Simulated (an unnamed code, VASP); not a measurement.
# Two plane-wave programs on Hf2ZrTe6

```
CELL_PARAMETERS angstrom
3.44743 1.99038 7.16030
-3.44743 1.99038 7.16030
0.00000 -3.98075 7.16030
ATOMIC_POSITIONS crystal
Zr 0.00000 0.00000 0.00000
Hf 0.33335 0.33335 0.33335
Hf 0.66665 0.66665 0.66665
Te 0.08268 0.74730 0.41819
Te 0.41819 0.08268 0.74730
Te 0.74730 0.41819 0.08268
Te 0.91732 0.25270 0.58181
Te 0.25270 0.58181 0.91732
Te 0.58181 0.91732 0.25270
```

Alike in both runs: functional PBE; k mesh 6 × 6 × 6; occupations gaussian, width 0.1 eV; no spin polarisation.

The unnamed code relaxed the structure, and its values are those at the end. VASP's run is a single point on that final structure, the one shown.

```csv
,VASP,unnamed code
version,VASP 6.6.1,unnamed code
potentials or method,"VASP PAW PBE potentials, release 64 (Zr_sv, Hf_pv, Te)","scalar-relativistic, plane waves, PAW"
plane-wave cutoff (eV),500,420
valence electrons in the cell,68,160
```

|  | VASP | unnamed code | unnamed code less VASP |
| --- | --- | --- | --- |
| gap on the k mesh at the Fermi level (eV) | none | none | - |
| pressure (GPa) | -0.1 | 0.0 | +0.10 |
| rms of the force components (eV/Å) | 0.009 | 0.003 | -0.0053 |

A gap of «none» marks a metal or a gap that the smearing closes. VASP's potentials hold 68 valence electrons a cell and the unnamed code's 160, so a difference there can come from the potentials and not from the codes.

Spin-orbit coupling is off throughout.

How long it took:

|  | unnamed code | VASP |
| --- | --- | --- |
| wall time | 47 s | not given |
| run on | 4 threads | 1 core |
| processor | AMD EPYC 7R43 (Zen 3) | virtual AMD Turin |
| launch command | `dft run input.yaml --threads 4 --pin off --max-ram 8192MiB --backend cpu --events-out ev --progress --plain --runs-dir out` | `mpirun -np 1 vasp_std > vasp.out` |

Each time is that of a single run on a host shared with other jobs, which can slow it. The unnamed code's time covers its whole relaxation, of 2 steps. The unnamed code was a development build.
